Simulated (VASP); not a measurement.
Wanted: the native input for a VASP 6.6.1 run.

- Task: single point
- Functional: PBE
- Potentials or basis: VASP PAW PBE potentials, release 64 (Bi_d)
- Cutoff: 400 eV
- k mesh: 11 × 11 × 11
- Occupations: fermi-dirac, width 0.1 eV
- Spin: no spin polarisation
- Dipole correction: no
- k mesh for the DOS: 17 × 17 × 17
- Occupations for the DOS: tetrahedron
- Further INCAR settings: ALGO = Normal; EDIFF = 1e-06; NBANDS = 14

The system is Bi.

```
Bi
1.0
     0.00000    2.53004    2.53004
     2.53004    0.00000    2.53004
     2.53004    2.53004    0.00000
Bi
1
Direct
  0.00000 0.00000 0.00000
```

This isn't the form of Bi at room conditions, which is rhombohedral.

The input as run:

POSCAR

```
Bi
1.0
    0.0000000000      2.5300400000      2.5300400000
    2.5300400000      0.0000000000      2.5300400000
    2.5300400000      2.5300400000      0.0000000000
Bi
1
Direct
    0.0000000000      0.0000000000      0.0000000000
```

INCAR.step1

```
  PREC = Accurate
  ENCUT = 400
  EDIFF = 1E-6
  ISMEAR = -1
  SIGMA = 0.1
  LREAL = F
  LASPH = T
  NELM = 120
  ALGO = Normal
  ISIF = 2
  LWAVE = F
  LCHARG = T
  GGA = PE
  NBANDS = 14
  GGA_COMPAT = F
  NEDOS = 2001
  LORBIT = 11
```

KPOINTS.step1

```
Automatic mesh
0
Gamma
  11 11 11
```

INCAR.step2

```
  PREC = Accurate
  ENCUT = 400
  EDIFF = 1E-6
  ISMEAR = -5
  SIGMA = 0.1
  LREAL = F
  LASPH = T
  NELM = 120
  ALGO = Normal
  ISIF = 2
  LWAVE = F
  LCHARG = F
  GGA = PE
  LORBIT = 11
  NBANDS = 14
  NEDOS = 2001
  ICHARG = 11
  GGA_COMPAT = F
```

KPOINTS.step2

```
Automatic mesh
0
Gamma
  17 17 17
```

Potentials or basis: VASP PAW PBE potentials, release 64 (Bi_d).

Run with:

```console
$ cat potpaw_PBE.64/Bi_d/POTCAR > POTCAR
$ cp INCAR.step1 INCAR
$ cp KPOINTS.step1 KPOINTS
$ mpirun -np 1 vasp_std > vasp.out
$ cp INCAR.step2 INCAR
$ cp KPOINTS.step2 KPOINTS
$ mpirun -np 1 vasp_std > vasp.out
```

Results of the run:

* Valence electrons inside the program's atomic spheres: Bi 12.71

Run time: 22 s on 1 thread of Intel(R) Xeon(R) Processor (Emerald Rapids), with other jobs on the host, peak memory 0.16 GiB.
